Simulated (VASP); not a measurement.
CaZn, 2 atoms in the cell. It takes space group P-6m2 (No. 187, hexagonal). The conventional cell has a = 3.687 Å, b = 3.687 Å, c = 4.890 Å, α = 90.00°, β = 90.00°, γ = 120.00°. Ca (site symmetry -6m2) has 6 Zn at 3.24 Å and 6 Ca at 3.69 Å within 4.3 Å. Zn (site symmetry -6m2) has 6 Ca at 3.24 Å and 6 Zn at 3.69 Å within 4.3 Å.  This cell differs from its parent crystal: ratio of the length along z to the lengths across it x 1.2, volume and fractional coordinates fixed.

| Item | Value |
| --- | --- |
| Program | VASP 6.6.1 |
| Task | single point |
| Functional | LDA |
| Potentials or basis | VASP PAW LDA potentials, release 64 (Ca_sv, Zn) |
| Cutoff | 520 eV |
| k mesh | 15 × 15 × 12 |
| Occupations | gaussian, width 0.15 eV |
| Spin | no spin polarisation |
| Dipole correction | no |
| Further INCAR settings | ALGO = Fast; EDIFF = 1e-06; NBANDS = 18 |

Potentials or basis: VASP PAW LDA potentials, release 64 (Ca_sv, Zn).

Command:

```sh
$ cat potpaw_LDA.64/Ca_sv/POTCAR potpaw_LDA.64/Zn/POTCAR > POTCAR
$ mpirun -np 1 vasp_std > vasp.out
```

Hardware: 1 thread of Intel(R) Xeon(R) 6975P-C (Granite Rapids) (shared host).

Problem. How long does it take, and how much memory?

Solution. Run time: 93 s on 1 thread of Intel(R) Xeon(R) 6975P-C (Granite Rapids), on a shared host, peak memory 0.31 GiB. Counts: scf iterations 16, k points 189.
